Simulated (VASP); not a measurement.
# SiO2 (P3_221) in VASP: further runs

The runs below take SiO2 through single point, relaxation of cell and atoms, with r2SCAN.

Everything below comes from runs of VASP 6.6.1. Logs are shortened: lines on timing, memory, paths and dates and some standing lists are left out, and cuts for length are marked.

**1. The cell of the first run**

Symmetry: P3_221, No. 154, trigonal system. The conventional cell has a = 4.921 Å, b = 4.921 Å, c = 5.415 Å, α = 90.00°, β = 90.00°, γ = 120.00°. Within 2.1 Å of Si (site symmetry 2) lie 4 O at 1.61 to 1.62 Å. Within 2.1 Å of O (site symmetry 1) lie 2 Si at 1.61 to 1.62 Å.

**2. Single point, r2SCAN**

The input, POSCAR:

```
SiO2
1.0
    4.9207348796      0.0000000000      0.0000000000
   -2.4603674398      4.2614814110      0.0000000000
    0.0000000000      0.0000000000      5.4146761696
Si O
3 6
Direct
    0.4688583652      0.0000000000      0.6666666667
    0.0000000000      0.4688583652      0.3333333333
    0.5311416348      0.5311416348      0.0000000000
    0.2691835410      0.4132106619      0.2155463430
    0.5867893381     -0.1440271210      0.8822130097
    1.1440271210      0.7308164590      0.5488796763
    0.4132106619      0.2691835410      0.7844536570
   -0.1440271210      0.5867893381      0.1177869903
    0.7308164590      1.1440271210      0.4511203237
```

The input, INCAR.step1:

```
PREC = Accurate
ENCUT = 520
ISMEAR = 0
SIGMA = 0.02
LREAL = False
LASPH = True
NELM = 60
NBANDS = 34
GGA = PE
ALGO = Normal
EDIFF = 1E-4
LWAVE = True
LCHARG = False
```

The input, INCAR.step2:

```
PREC = Accurate
ENCUT = 520
EDIFF = 1E-6
ISMEAR = 0
SIGMA = 0.02
LREAL = False
LASPH = True
NELM = 60
ALGO = Normal
ISIF = 2
LWAVE = False
LCHARG = False
METAGGA = R2SCAN
LMIXTAU = True
NBANDS = 34
ISTART = 1
```

The input, KPOINTS:

```
Automatic mesh
0
Gamma
  6 6 4
```

Potentials or basis: VASP PAW PBE potentials, release 64 (Si, O).

Run with:

```
cat potpaw_PBE.64/Si/POTCAR potpaw_PBE.64/O/POTCAR > POTCAR
cp INCAR.step1 INCAR
mpirun -np 1 vasp_std > vasp.out
cp INCAR.step2 INCAR
mpirun -np 1 vasp_std > vasp.out
```

OUTCAR:

```text
PREC = Accurate
   ENCUT = 520
   EDIFF = 1E-6
   ISMEAR = 0
   LREAL = False
   LASPH = True
   NELM = 60
   ISIF = 2
   METAGGA = R2SCAN
   ISTART = 1

 ion  position               nearest neighbor table
   1  0.469  0.000  0.667-   6 1.61   7 1.61   9 1.62   5 1.62   3 3.06   3 3.06   2 3.06   2 3.06

   2  0.000  0.469  0.333-   9 1.61   4 1.61   6 1.62   8 1.62   3 3.06   3 3.06   1 3.06   1 3.06

   3  0.531  0.531  0.000-   5 1.61   8 1.61   7 1.62   4 1.62   1 3.06   1 3.06   2 3.06   2 3.06

   4  0.269  0.413  0.216-   2 1.61   3 1.62
   5  0.587  0.856  0.882-   3 1.61   1 1.62
   6  0.144  0.731  0.549-   1 1.61   2 1.62
   7  0.413  0.269  0.784-   1 1.61   3 1.62
   8  0.856  0.587  0.118-   3 1.61   2 1.62
   9  0.731  0.144  0.451-   2 1.61   1 1.62

  LATTYP: Found a hexagonal cell.
 ALAT       =     4.9207348796
 C/A-ratio  =     1.1003795779

  Lattice vectors:

 A1 = (   4.9207348796,   0.0000000000,   0.0000000000)
 A2 = (  -2.4603674398,   4.2614814110,   0.0000000000)
 A3 = (   0.0000000000,   0.0000000000,   5.4146761696)

Analysis of symmetry for initial positions (statically):
=====================================================================
 Subroutine PRICEL returns:
 Original cell was already a primitive cell.

 Routine SETGRP: Setting up the symmetry group for a
 hexagonal supercell.

 Subroutine GETGRP returns: Found  6 space group operations
 (whereof  2 operations were pure point group operations)
 out of a pool of 24 trial point group operations.

The static configuration has the point symmetry C_2 .
 The point group associated with its full space group is D_3 .

Analysis of symmetry for dynamics (positions and initial velocities):
=====================================================================
 Subroutine PRICEL returns:
 Original cell was already a primitive cell.

 Routine SETGRP: Setting up the symmetry group for a
 hexagonal supercell.

 Subroutine GETGRP returns: Found  6 space group operations
 (whereof  2 operations were pure point group operations)
 out of a pool of 24 trial point group operations.

The dynamic configuration has the point symmetry C_2 .
 The point group associated with its full space group is D_3 .

 Subroutine INISYM returns: Found  6 space group operations
 (whereof  2 operations are pure point group operations),
 and found     1 'primitive' translations

----------------------------------------------------------------------------------------

                                     Primitive cell

  volume of cell :     113.5437

  direct lattice vectors                    reciprocal lattice vectors
     4.920734880  0.000000000  0.000000000     0.203221678  0.117330091  0.000000000
    -2.460367440  4.261481411  0.000000000     0.000000000  0.234660181  0.000000000
     0.000000000  0.000000000  5.414676170     0.000000000  0.000000000  0.184683251

  length of vectors
     4.920734880  4.920734880  5.414676170     0.234660181  0.234660181  0.184683251

  position of ions in fractional coordinates (direct lattice)
     0.468858365  0.000000000  0.666666667
     0.000000000  0.468858365  0.333333333
     0.531141635  0.531141635  0.000000000
     0.269183541  0.413210662  0.215546343
     0.586789338  0.855972879  0.882213010
     0.144027121  0.730816459  0.548879676
     0.413210662  0.269183541  0.784453657
     0.855972879  0.586789338  0.117786990
     0.730816459  0.144027121  0.451120324

  ion indices of the primitive-cell ions
   primitive index   ion index
                 1           1
                 2           2
                 3           3
                 4           4
                 5           5
                 6           6
                 7           7
                 8           8
                 9           9

----------------------------------------------------------------------------------------

 KPOINTS: Automatic mesh

Automatic generation of k-mesh.
 Grid dimensions read from file:
 generate k-points for:    6    6    4

 Generating k-lattice:

  Cartesian coordinates                     Fractional coordinates (reciprocal lattice)
     0.033870280  0.019555015  0.000000000     0.166666667  0.000000000  0.000000000
     0.000000000  0.039110030  0.000000000     0.000000000  0.166666667  0.000000000
     0.000000000  0.000000000  0.046170813     0.000000000  0.000000000  0.250000000

  Length of vectors
     0.039110030  0.039110030  0.046170813

  Shift w.r.t. Gamma in fractional coordinates (k-lattice)
     0.000000000  0.000000000  0.000000000

 Subroutine IBZKPT returns following result:
 ===========================================

 Found     24 irreducible k-points:

 Following reciprocal coordinates:
            Coordinates               Weight
  0.000000  0.000000  0.000000      1.000000
  0.166667  0.000000  0.000000      6.000000
  0.333333 -0.000000  0.000000      6.000000
  0.500000  0.000000  0.000000      3.000000
  0.166667  0.166667  0.000000      6.000000
  0.333333  0.166667  0.000000     12.000000
[... 16 lines left out ...]
  0.333333  0.166667  0.500000     12.000000
  0.333333  0.333333  0.500000      2.000000
   k-points           NKPTS =     24   k-points in BZ     NKDIM =     24   number of bands    NBANDS=     34
   number of dos      NEDOS =    301   number of ions     NIONS =      9
   total plane-waves  NPLWV =  64000
   dimension x,y,z NGX =    40 NGY =   40 NGZ =   40
   dimension x,y,z NGXF=    80 NGYF=   80 NGZF=   80
   ions per type =               3   6
   NGX,Y,Z   is equivalent  to a cutoff of  13.51, 13.51, 12.28 a.u.
   NGXF,Y,Z  is equivalent  to a cutoff of  27.03, 27.03, 24.56 a.u.
 SYSTEM =  unknown system
   PREC   = accura    normal or accurate (medium, high low for compatibility)
   ISTART =      1    job   : 0-new  1-cont  2-samecut
   ICHARG =      0    charge: 1-file 2-atom 10-const
   ISPIN  =      1    spin polarized calculation?
   LNONCOLLINEAR =      F non collinear calculations
   LSORBIT =      F    spin-orbit coupling
   LASPH  =      T    aspherical Exc in radial PAW
   ENCUT  =  520.0 eV  38.22 Ry    6.18 a.u.   9.15  9.15 10.07*2*pi/ulx,y,z
   NELM   =     60;   NELMIN=  2; NELMDL=  0     # of ELM steps
   EDIFF  = 0.1E-05   stopping-criterion for ELM
   LREAL  =      F    real-space projection
   EDIFFG = 0.1E-04   stopping-criterion for IOM
   NSW    =      0    number of steps for IOM
   IBRION =     -1    ionic relax: 0-MD 1-quasi-New 2-CG
   NFREE  =      0    steps in history (QN), initial steepest desc. (CG)
   ISIF   =      2    stress and relaxation
   ISYM   =      2    0-nonsym 1-usesym 2-fastsym
   POTIM  = 0.5000    time-step for ionic-motion
   TEBEG  =    0.0;   TEEND  =   0.0 temperature during run
   PSTRESS=    0.0 pullay stress
   NELECT =      48.0000    total number of electrons
   NUPDOWN=      -1.0000    fix difference up-down
   EMIN   =  10.00;   EMAX   =-10.00  energy-range for DOS
   EFERMI =   0.00;   METHOD = LEGACY
   ISMEAR =     0;   SIGMA  =   0.02  broadening in eV -4-tet -1-fermi 0-gaus
   EFERMI_NEDOS =   21; number of points for ismear=-14 and -15
   IALGO  =     38    algorithm
   IMIX   =      4    mixing-type and parameters
     AMIX     =   0.40;   BMIX     =  1.00
     AMIX_MAG =   1.60;   BMIX_MAG =  1.00
  volume/ion in A,a.u.               =      12.62        85.14
  Fermi-wavevector in a.u.,A,eV,Ry     =   1.228667  2.321844 20.539665  1.509623
  Thomas-Fermi vector in A             =   2.363584
   LORBIT       =      0    0 simple, 1 ext, 2 COOP (PROOUT), +10 PAW based schemes
   METAGGA = R2SCAN    functional components
   LHFCALC =     F    Hartree Fock is set to
   AEXX    =    0.0000 exact exchange contribution
   IVDW    =     0    specifies the selected vdW correction
   LEPSILON=     F    determine dielectric tensor
   LRPA    =     F    only Hartree local field effects (RPA)
 non-spin polarized calculation
 Gauss-broadening in eV      SIGMA  =   0.02
  energy-cutoff  :      520.00
  volume of cell :      113.54
 maximum number of plane-waves:      3072
 NGX is ok and might be reduce to    40
   NGX = 19   NGY = 19   NGZ = 21

 number of electron      48.0000002 magnetization

 Free energy of the ion-electron system (eV)
  ---------------------------------------------------
  ext. energy  EPLUGINS =         0.00000000
  ---------------------------------------------------
  free energy    TOTEN  =       -89.42975865 eV

  energy without entropy =      -89.42975865  energy(sigma->0) =      -89.42975865

 E-fermi :   0.7034     XC(G=0):  -9.7040

 val. band max:        0.6096222209   @ k =   0.3333   0.3333   0.0000
 cond. band min:       7.2099438576   @ k =   0.0000   0.0000   0.0000
 fundamental gap:      6.6003216367
 Fermi energy:         0.7034283328

 k-point     1 :       0.0000    0.0000    0.0000
  band No.  band energies     occupation
      1     -19.7796      2.00000
      2     -18.2757      2.00000
      3     -18.2757      2.00000
      4     -17.6547      2.00000
      5     -17.6262      2.00000
      6     -17.6262      2.00000
[... 26 lines left out ...]
     33      14.1821      0.00000
     34      14.1821      0.00000

 k-point     2 :       0.1667    0.0000    0.0000
  band No.  band energies     occupation
      1     -19.6984      2.00000
      2     -18.3644      2.00000
      3     -18.2640      2.00000
      4     -17.6811      2.00000
      5     -17.6423      2.00000
      6     -17.6280      2.00000
[... 26 lines left out ...]
     33      13.9617      0.00000
     34      14.0804      0.00000

 k-point     3 :       0.3333   -0.0000    0.0000
  band No.  band energies     occupation
      1     -19.4805      2.00000
      2     -18.6130      2.00000
      3     -18.2392      2.00000
      4     -17.7105      2.00000
      5     -17.6693      2.00000
      6     -17.6444      2.00000
[... 26 lines left out ...]
     33      13.8710      0.00000
     34      14.0884      0.00000

 k-point     4 :       0.5000    0.0000    0.0000
  band No.  band energies     occupation
      1     -19.2926      2.00000
      2     -18.8219      2.00000
      3     -18.2258      2.00000
      4     -17.7183      2.00000
      5     -17.6810      2.00000
      6     -17.6556      2.00000
[... 26 lines left out ...]
     33      13.5059      0.00000
     34      14.1645      0.00000

 k-point     5 :       0.1667    0.1667    0.0000
  band No.  band energies     occupation
      1     -19.5464      2.00000
      2     -18.5323      2.00000
      3     -18.2528      2.00000
      4     -17.7039      2.00000
      5     -17.6660      2.00000
      6     -17.6359      2.00000
[... 621 lines left out ...]
 k-point    22 :       0.1667    0.1667    0.5000
  band No.  band energies     occupation
      1     -19.2579      2.00000
      2     -19.0755      2.00000
      3     -17.9993      2.00000
      4     -17.7083      2.00000
      5     -17.6577      2.00000
      6     -17.6426      2.00000
[... 26 lines left out ...]
     33      13.3630      0.00000
     34      13.6671      0.00000

 k-point    23 :       0.3333    0.1667    0.5000
  band No.  band energies     occupation
      1     -19.2178      2.00000
      2     -18.8167      2.00000
      3     -18.3176      2.00000
      4     -17.7355      2.00000
      5     -17.6716      2.00000
      6     -17.6617      2.00000
[... 26 lines left out ...]
     33      12.9062      0.00000
     34      13.4260      0.00000

 k-point    24 :       0.3333    0.3333    0.5000
  band No.  band energies     occupation
      1     -19.1975      2.00000
      2     -18.5747      2.00000
      3     -18.5747      2.00000
      4     -17.7428      2.00000
      5     -17.6790      2.00000
      6     -17.6790      2.00000
[... 26 lines left out ...]
     33      13.2624      0.00000
     34      13.3253      0.00000

------------------------ aborting loop because EDIFF is reached ----------------------------------------

  FORCE on cell =-STRESS in cart. coord.  units (eV):
  Direction    XX          YY          ZZ          XY          YZ          ZX
  --------------------------------------------------------------------------------------
  -------------------------------------------------------------------------------------
  Total        0.1442856      0.1442856      0.1931098      0.0000000      0.0000000      0.0000000
  in kB        2.0359659      2.0359659      2.7249081      0.0000000      0.0000000      0.0000000
  external PRESSURE =       2.2656133 kB  Pullay stress =       0.0000000 kB

 VOLUME and BASIS-vectors are now :
 -----------------------------------------------------------------------------
  energy-cutoff  :      520.00
  volume of cell :      113.54
      direct lattice vectors                 reciprocal lattice vectors
     4.920734880  0.000000000  0.000000000     0.203221678  0.117330091  0.000000000
    -2.460367440  4.261481411  0.000000000     0.000000000  0.234660181  0.000000000
     0.000000000  0.000000000  5.414676170     0.000000000  0.000000000  0.184683251

 POSITION                                       TOTAL-FORCE (eV/Angst)
 -----------------------------------------------------------------------------------
      2.30713      0.00000      3.60978        -0.013491     -0.000000     -0.000000
     -1.15356      1.99803      1.80489         0.006745     -0.011683      0.000000
      1.30680      2.26345      0.00000         0.006745      0.011683      0.000000
      0.30793      1.76089      1.16711         0.004598      0.002936     -0.001264
      0.78143      3.64771      4.77690        -0.004842      0.002514     -0.001264
     -1.08936      3.11436      2.97201         0.000243     -0.005450     -0.001264
      1.37101      1.14712      4.24756         0.000243      0.005450      0.001264
      2.76830      2.50059      0.63778         0.004598     -0.002936      0.001264
      3.24179      0.61377      2.44267        -0.004842     -0.002514      0.001264
 -----------------------------------------------------------------------------------
    total drift:                               -0.000027     -0.000046     -0.000000

  FREE ENERGIE OF THE ION-ELECTRON SYSTEM (eV)
  ---------------------------------------------------
  free  energy   TOTEN  =       -89.4297586510 eV

  energy  without entropy=      -89.4297586510  energy(sigma->0) =      -89.42975865
```

It took 4 min on 1 thread of Intel Xeon Platinum 8375C at 2.90GHz (Ice Lake), shared host; peak memory 0.28 GiB.

Results:

| Property | Result |
| --- | --- |
| Free energy | -89.4298 eV |
| Pressure | 0.2 GPa |
| Largest force | 0.013 eV/Å |
| Band gap on the k mesh | 6.60 eV, indirect (least direct gap 6.91 eV) |

Forces in eV/Å, atoms in the order of the input:
```
Si  -0.013  0.000  0.000
Si   0.007 -0.012  0.000
Si   0.007  0.012  0.000
O    0.005  0.003 -0.001
O   -0.005  0.003 -0.001
O    0.000 -0.005 -0.001
O    0.000  0.005  0.001
O    0.005 -0.003  0.001
O   -0.005 -0.003  0.001
```

Caveat: the PAW data sets were made with another functional, which shifts forces and pressure a little. A k mesh can miss the band edges.

**3. Relaxation of cell and atoms, r2SCAN**

This run uses another cell than the first one, of 12.52 Å³/atom, 0.992 times its volume.

The input, POSCAR:

```
SiO2
1.0
    4.9073722603      0.0000000000      0.0000000000
   -2.4536861301      4.2499090433      0.0000000000
    0.0000000000      0.0000000000      5.4007330117
Si O
3 6
Direct
    0.4672674269      0.0000000000      0.6666666667
    0.0000000000      0.4672674269      0.3333333333
    0.5327325731      0.5327325731      0.0000000000
    0.2719602709      0.4127500010      0.2177021824
    0.5872499990     -0.1407897301      0.8843688490
    1.1407897301      0.7280397291      0.5510355157
    0.4127500010      0.2719602709      0.7822978176
   -0.1407897301      0.5872499990      0.1156311510
    0.7280397291      1.1407897301      0.4489644843
```

The input, INCAR.step1:

```
PREC = Accurate
ENCUT = 600
ISMEAR = 0
SIGMA = 0.02
LREAL = False
LASPH = True
NELM = 100
GGA = PE
ALGO = Normal
EDIFF = 1E-4
LWAVE = True
LCHARG = False
```

The input, INCAR.step2:

```
PREC = Accurate
ENCUT = 600
EDIFF = 1E-7
ISMEAR = 0
SIGMA = 0.02
LREAL = False
LASPH = True
NELM = 100
ALGO = Normal
ISIF = 3
LWAVE = False
LCHARG = False
METAGGA = R2SCAN
LMIXTAU = True
IBRION = 2
NSW = 100
EDIFFG = -0.005
ISTART = 1
```

KPOINTS is that of step 2.

Potentials or basis: VASP PAW PBE potentials, release 64 (Si, O).

Run with:

```
cat potpaw_PBE.64/Si/POTCAR potpaw_PBE.64/O/POTCAR > POTCAR
cp INCAR.step1 INCAR
mpirun -np 1 vasp_std > vasp.out
cp INCAR.step2 INCAR
mpirun -np 1 vasp_std > vasp.out
```

It took 69 min on 1 thread of AMD EPYC 9R45 (Zen 5), shared host; peak memory 0.29 GiB.

Results (log left out):

* Free energy: -89.4547 eV
* Relaxed volume: 12.60 Å³/atom
* Relaxed cell: a = 4.915 Å, b = 4.915 Å, c = 5.418 Å, α = 90.00°, β = 90.00°, γ = 120.00°
* Space group after relaxing (to 0.05 Å): P3_221 (No. 154)
* Energy gained by relaxing: 0.1 meV/atom
* Ionic steps: 25
* Pressure after relaxing: 0.0 GPa
* Largest force after relaxing: 0.004 eV/Å
* Band gap on the k mesh: 6.61 eV, indirect (least direct gap 6.91 eV)

Forces on the atoms (eV/Å):
```
Si  -0.001  0.000  0.000
Si   0.001 -0.001  0.000
Si   0.001  0.001  0.000
O    0.001  0.004  0.000
O   -0.003 -0.001  0.000
O    0.003 -0.002  0.000
O    0.003  0.002  0.000
O    0.001 -0.004  0.000
O   -0.003  0.001  0.000
```

The path:
| step | energy change (eV) | largest force (eV/Å) | pressure (GPa) | volume (Å³) |
| --- | --- | --- | --- | --- |
| 1 | 0.0000 | 0.0195 | 0.10 | 112.64 |
| 2 | 0.0000 | 0.0451 | -0.07 | 112.77 |
| 3 | -0.0001 | 0.0253 | 0.00 | 112.71 |
| 4 | -0.0001 | 0.0176 | -0.05 | 112.77 |
| 5 | -0.0002 | 0.0161 | -0.11 | 112.83 |
| 6 | -0.0002 | 0.0109 | 0.04 | 112.79 |
| 7 | -0.0002 | 0.0117 | 0.08 | 112.79 |
| 8 | -0.0003 | 0.0146 | 0.09 | 112.82 |
| 9 | -0.0003 | 0.0326 | 0.11 | 112.87 |
| 10 | -0.0003 | 0.0304 | 0.10 | 112.88 |
| 11 | -0.0004 | 0.0239 | 0.06 | 112.94 |
| 12 | -0.0004 | 0.0104 | -0.01 | 113.04 |
| 13 | -0.0004 | 0.0304 | -0.14 | 113.26 |
| 14 | -0.0004 | 0.0132 | -0.05 | 113.10 |
| 15 | -0.0005 | 0.0118 | -0.04 | 113.11 |
| 16 | -0.0005 | 0.0070 | -0.02 | 113.14 |
| 17 | -0.0005 | 0.0084 | 0.03 | 113.20 |
| 18 | -0.0005 | 0.0236 | 0.12 | 113.32 |
| 19 | -0.0006 | 0.0103 | 0.05 | 113.24 |
| 20 | -0.0006 | 0.0046 | 0.03 | 113.28 |
| 21 | -0.0006 | 0.0088 | 0.02 | 113.29 |
| 22 | -0.0006 | 0.0108 | 0.02 | 113.30 |
| 23 | -0.0006 | 0.0065 | -0.01 | 113.33 |
| 24 | -0.0006 | 0.0057 | -0.04 | 113.37 |
| 25 | -0.0006 | 0.0036 | -0.01 | 113.36 |

Final structure:
```cif
data_structure
_symmetry_space_group_name_H-M 'P 1'
_symmetry_Int_Tables_number 1
_cell_length_a 4.9154
_cell_length_b 4.9154
_cell_length_c 5.4178
_cell_angle_alpha 90.000
_cell_angle_beta 90.000
_cell_angle_gamma 120.000
_cell_volume 113.36
loop_
_atom_site_label
_atom_site_type_symbol
_atom_site_fract_x
_atom_site_fract_y
_atom_site_fract_z
_atom_site_occupancy
Si1 Si 0.46834 0.00000 0.66667 1
Si2 Si 0.00000 0.46834 0.33333 1
Si3 Si 0.53166 0.53166 0.00000 1
O1 O 0.26986 0.41311 0.21583 1
O2 O 0.58689 0.85674 0.88250 1
O3 O 0.14325 0.73014 0.54916 1
O4 O 0.41311 0.26986 0.78417 1
O5 O 0.85675 0.58689 0.11750 1
O6 O 0.73014 0.14325 0.45084 1
```

Levels at points of the mesh, in eV from the valence-band top:
| k point | band 22 | band 23 | band 24 | band 25 | band 26 | band 27 |
| --- | --- | --- | --- | --- | --- | --- |
| (0.00, 0.00, 0.00) | -0.72 | -0.30 | -0.30 | 6.61 | 10.08 | 10.08 |
| (0.50, 0.00, 0.00) | -0.78 | -0.27 | -0.04 | 8.98 | 9.72 | 10.49 |
| (0.00, 0.00, 0.50) | -0.23 | -0.23 | -0.09 | 8.61 | 8.61 | 9.75 |
| (0.50, 0.00, 0.50) | -0.85 | -0.60 | -0.19 | 9.79 | 10.22 | 10.34 |

Caveat: the PAW data sets were made with another functional, which shifts forces and pressure a little. r2SCAN opens gaps a little over a GGA but as a rule still falls short of measured ones.
